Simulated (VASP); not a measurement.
A run of VASP 6.6.1 is set up as follows.

The input POSCAR:

```
CdSiP2
1.0
   -2.8468551603      2.8468551603      5.2420618463
    2.8468551603     -2.8468551603      5.2420618463
    2.8468551603      2.8468551603     -5.2420618463
Cd Si P
2 2 4
Direct
    0.7500000000      0.2500000000      0.5000000000
    0.0000000000      0.0000000000      0.0000000000
    0.5000000000      0.5000000000      0.0000000000
    0.2500000000      0.7500000000      0.5000000000
    0.8750000000      0.8288409898      0.4538409898
    0.1711590102      0.6250000000      0.0461590102
    0.3750000000      0.4211590102      0.5461590102
    0.5788409898      0.1250000000      0.9538409898
```

INCAR.step1

```
PREC     = Accurate       # precision mode
ENCUT    = 550            # plane-wave cutoff, eV
ISMEAR   = -1             # smearing method
SIGMA    = 0.02           # smearing width, eV
LREAL    = False          # projectors in reciprocal space
LASPH    = True           # aspherical terms in the spheres
NELM     = 120            # most SCF steps
NBANDS   = 36             # bands
GGA      = PE             # functional
ALGO     = Normal         # electronic algorithm
EDIFF    = 1E-5           # SCF threshold, eV
LWAVE    = True           # write WAVECAR
LCHARG   = False          # write CHGCAR
GGA_COMPAT= False
```

INCAR.step2

```
PREC     = Accurate       # precision mode
ENCUT    = 550            # plane-wave cutoff, eV
EDIFF    = 1E-6           # SCF threshold, eV
ISMEAR   = -1             # smearing method
SIGMA    = 0.02           # smearing width, eV
LREAL    = False          # projectors in reciprocal space
LASPH    = True           # aspherical terms in the spheres
NELM     = 120            # most SCF steps
ALGO     = Normal         # electronic algorithm
ISIF     = 2              # what is computed and relaxed
LWAVE    = False          # write WAVECAR
LCHARG   = False          # write CHGCAR
METAGGA  = R2SCAN         # meta-GGA
LMIXTAU  = True         
NBANDS   = 36             # bands
ISTART   = 1            
GGA_COMPAT= False
```

File KPOINTS:

```
regular mesh
0
Gamma
  6 6 6
```

Potentials or basis: VASP PAW PBE potentials, release 64 (Cd, Si, P).

The run is started by

```console
$ cat potpaw_PBE.64/Cd/POTCAR potpaw_PBE.64/Si/POTCAR potpaw_PBE.64/P/POTCAR > POTCAR
$ cp INCAR.step1 INCAR
$ mpirun -np 1 vasp_std > vasp.out
$ cp INCAR.step2 INCAR
$ mpirun -np 1 vasp_std > vasp.out
```

(1) Predict the band gap on the k mesh.

(2) Estimate the pressure.

(3) What does it give for the largest force?

Results:

(1) 1.61 eV.

(2) -0.1 GPa.

(3) 0.057 eV/Å.

Caveat: the PAW data sets were made with another functional, which shifts forces and pressure a little.

Cost: a run of the r2SCAN single point behind this (8 atoms in its input) took 10 min of wall time on one MPI rank of Intel Xeon 6975P-C (Granite Rapids). The host was shared with other jobs.
